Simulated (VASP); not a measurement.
Write the native input for VASP 6.6.1 that does the following.

- Task: single point
- Functional: LDA
- Potentials or basis: VASP PAW LDA potentials, release 64 (Te, Pb_d)
- Cutoff: 500 eV
- k mesh: 6 × 6 × 6
- Occupations: gaussian, width 0.02 eV
- Spin: no spin polarisation
- Dipole correction: no
- Further INCAR settings: ALGO = Normal; EDIFF = 1e-06; NBANDS = 17

The structure of TePb lies in POSCAR:

```
TePb
1.0
    0.0000000000      3.1907804017      3.1907804017
    3.1907804017      0.0000000000      3.1907804017
    3.1907804017      3.1907804017      0.0000000000
Te Pb
1 1
Direct
    0.5000000000      0.5000000000      0.5000000000
    0.0000000000      0.0000000000      0.0000000000
```

These files were run (other wordings do the same):

INCAR

```
PREC = Accurate ; ENCUT = 500
EDIFF = 1E-6 ; ISMEAR = 0
SIGMA = 0.02 ; LREAL = F
LASPH = T ; NELM = 120
ALGO = Normal ; ISIF = 2
LWAVE = F ; LCHARG = T
GGA = CA ; LELF = T
LVHAR = T ; NBANDS = 17
GGA_COMPAT = F
```

KPOINTS

```
regular mesh
0
Gamma
  6 6 6
```

Potentials or basis: VASP PAW LDA potentials, release 64 (Te, Pb_d).

Run with:

```sh
$ cat potpaw_LDA.64/Te/POTCAR potpaw_LDA.64/Pb_d/POTCAR > POTCAR
$ mpirun -np 1 vasp_std > vasp.out
```

It gave:

The pressure is 0.1 GPa and the band gap on the k mesh is 0.56 eV.

Caveat: spin-orbit coupling is left out, which moves the levels of the heavy elements.

It took 27 s on 1 thread of Intel(R) Xeon(R) Processor (Emerald Rapids), with other jobs on the host, peak memory 0.17 GiB.
